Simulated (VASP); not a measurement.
Set up this calculation in VASP 6.6.1, as the native input.

| Quantity | Value |
| --- | --- |
| Task | relaxation of cell and atoms |
| Functional | r2SCAN |
| Potentials or basis | VASP PAW PBE potentials, release 64 (Te, Pb_d) |
| Cutoff | 550 eV |
| k mesh | 6 × 6 × 6 |
| Occupations | gaussian, width 0.01 eV |
| Spin | no spin polarisation |
| Target pressure | 2 GPa |
| Dipole correction | no |
| Further INCAR settings | ALGO = Normal; EDIFF = 1e-07; IBRION = 2; EDIFFG = -0.002; NSW = 100; ISIF = 3 |

TePb:

```
Te Pb
1.0
     3.26791    3.26791    0.00000
    -3.26791    3.26791    0.00000
     0.00000    3.26791    3.26791
Te Pb
1 1
Direct
  0.50000 0.50000 0.00000
  0.00000 0.00000 0.00000
```

One way to write it, as run:

POSCAR

```
TePb
1.0
    3.2679083808      3.2679083808      0.0000000000
   -3.2679083808      3.2679083808      0.0000000000
    0.0000000000      3.2679083808      3.2679083808
Te Pb
1 1
Direct
    0.5000000000      0.5000000000      0.0000000000
    0.0000000000      0.0000000000      0.0000000000
```

INCAR.step1

```
SYSTEM = TePb
ALGO = Normal
EDIFF = 1E-5
EDIFFG = -0.005
ENCUT = 550
GGA = PE
GGA_COMPAT = .False.
IBRION = 2
ISIF = 3
ISMEAR = 0
LASPH = .True.
LCHARG = .False.
LREAL = .False.
LWAVE = .True.
NELM = 120
NELMIN = 4
NSW = 100
PREC = Accurate
SIGMA = 0.01
```

INCAR.step2

```
SYSTEM = TePb
ALGO = Normal
EDIFF = 1E-7
EDIFFG = -0.002
ENCUT = 550
GGA_COMPAT = .False.
IBRION = 2
ISIF = 3
ISMEAR = 0
ISTART = 1
LASPH = .True.
LCHARG = .False.
LMIXTAU = .True.
LREAL = .False.
LWAVE = .False.
METAGGA = R2SCAN
NELM = 120
NELMIN = 4
NSW = 100
PREC = Accurate
PSTRESS = 20.0
SIGMA = 0.01
```

KPOINTS

```
k-points
0
Gamma
  6 6 6
  0 0 0
```

Potentials or basis: VASP PAW PBE potentials, release 64 (Te, Pb_d).

Run with:

```console
$ cat potpaw_PBE.64/Te/POTCAR potpaw_PBE.64/Pb_d/POTCAR > POTCAR
$ cp INCAR.step1 INCAR
$ mpirun -np 1 vasp_std > vasp.out
$ cp INCAR.step2 INCAR
$ mpirun -np 1 vasp_std > vasp.out
```

Results of the run:

```
Relaxed volume                                             : 33.43 Å³/atom
Relaxed cell                                               : a = 4.556 Å, b = 4.556 Å, c = 4.556 Å, α = 60.00°, β = 60.00°, γ = 90.00°
Space group after relaxing (to 0.1 Å)                      : Fm-3m (No. 225)
Energy change on relaxing (the run minimises the enthalpy) : +8.8 meV/atom
Ionic steps                                                : 3
Pressure after relaxing                                    : 2.0 GPa
Band gap on the k mesh                                     : 1.00 eV
```

Caveat: the cell is relaxed towards a set pressure, so the run minimises the enthalpy, not the energy; the PAW data sets were made with another functional, which shifts forces and pressure a little; spin-orbit coupling is left out, which moves the levels of the heavy elements.

Wall time 5.5 min on 1 thread of Intel(R) Xeon(R) Processor (Emerald Rapids), with other jobs on the host, peak memory 0.24 GiB.
